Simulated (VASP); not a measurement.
Input of a VASP 6.6.1 run:

The input INCAR:

```
PREC = Accurate
ENCUT = 700
EDIFF = 1E-6
ISMEAR = 0
SIGMA = 0.05
LREAL = F
LASPH = T
NELM = 200
ALGO = Normal
ISIF = 2
LWAVE = F
LCHARG = T
ISPIN = 2
MAGMOM = 1.89 0.13
LORBIT = 11
LMAXMIX = 4
LDAU = T
LDAUTYPE = 2
LDAUL = 2 -1
LDAUU = 6.2 0
LDAUJ = 0 0
LDAUPRINT = 1
GGA = PE
LELF = T
LVHAR = T
NBANDS = 23
GGA_COMPAT = F
```

Contents of KPOINTS:

```
regular mesh
0
Gamma
  10 10 10
```

Contents of POSCAR:

```
NiO
1.0
    0.0000000000      2.3215458109      2.3215458109
    2.3215458109      0.0000000000      2.3215458109
    2.3215458109      2.3215458109      0.0000000000
Ni O
1 1
Direct
    0.0000000000      0.0000000000      0.0000000000
    0.2500000000      0.2500000000      0.2500000000
```

Potentials or basis: VASP PAW PBE potentials, release 64 (Ni_sv_GW, O).

Command:

```sh
$ cat potpaw_PBE.64/Ni_sv_GW/POTCAR potpaw_PBE.64/O/POTCAR > POTCAR
$ mpirun -np 1 vasp_std > vasp.out
```

Estimate the net moment.

2.00 μB per cell.

Predict the site moments.

Ni +1.75; O +0.26 μB.

Predict the band gap on the k mesh.

zero (filled and empty bands overlap).

Estimate the pressure.

-11.3 GPa.

Eigenvalues of the final occupation matrices:
```
    site  spin  trace               eigenvalues
site 1 d     1   4.73  0.94 0.94 0.95 0.95 0.95
site 1 d     2   3.00  0.38 0.38 0.38 0.93 0.93
```

Caveat: the cell stands under tension; a cell with one magnetic atom can't hold antiferromagnetic order, which such compounds often take. The state reached can hang on the start; a lower one may exist.

The PBE+U single point behind this (2 atoms in its input) needed 67 s on one MPI rank of Intel Xeon 6975P-C (Granite Rapids). The host was shared with other jobs, which can slow a run.
